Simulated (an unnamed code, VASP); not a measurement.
ScGaTeSe2 in VASP and in the unnamed code

```
Sc Ga Te Se
1.0
     3.90224    0.00000    0.00000
    -1.95112    3.37944    0.00000
     0.00000    0.00000   10.39810
Sc Ga Te Se
1 1 1 2
Direct
  0.66667 0.33333 0.80621
  0.33333 0.66667 0.19936
  0.00000 0.00000 0.00137
  0.33333 0.66667 0.68011
  0.66667 0.33333 0.31295
```

Change from the starting cell: species swapped into the NaLiZnS2 type (P3m1, No. 156).

Alike in both runs: functional PBE; k mesh 6 × 6 × 2; occupations gaussian, width 0.1 eV; no spin polarisation.

The unnamed code relaxed the structure, and its values are those at the end. VASP's run is a single point on that final structure, the one shown.

```csv
,VASP,unnamed code
version,VASP 6.6.1,unnamed code
potentials or method,"VASP PAW PBE potentials, release 64 (Sc_sv, Ga_d, Te, Se)","scalar-relativistic, plane waves, PAW"
plane-wave cutoff (eV),520,420
valence electrons in the cell,42,72
```

|  | VASP | unnamed code | unnamed code less VASP |
| --- | --- | --- | --- |
| gap on the k mesh at the Fermi level (eV) | none | none | - |
| pressure (GPa) | 0.3 | 0.2 | -0.12 |
| rms of the force components (eV/Å) | 0.018 | 0.013 | -0.0052 |

A gap of «none» marks a metal or a gap that the smearing closes. The functional is the same, so the differences come from potentials, cutoffs and numerics. VASP's potentials hold 42 valence electrons a cell and the unnamed code's 72, so a difference there can come from the potentials and not from the codes.

Spin-orbit coupling is off throughout.

Time and hardware:

|  | VASP | unnamed code |
| --- | --- | --- |
| wall time | not given | 228 s |
| run on | 1 core | 1 thread |
| processor | Intel Xeon 8259CL | Intel Xeon at 2.7 GHz |
| launch command | `mpirun -np 1 vasp_std > vasp.out` | `dft run input.yaml --threads 1 --pin off --max-ram 2560MiB --backend cpu --events-out ev --progress --plain --runs-dir out` |

Each time is that of a single run on a shared host, so it is rough. The unnamed code's time covers its whole relaxation, of 23 steps. The unnamed code was a development build. These times show the scale of the cost.
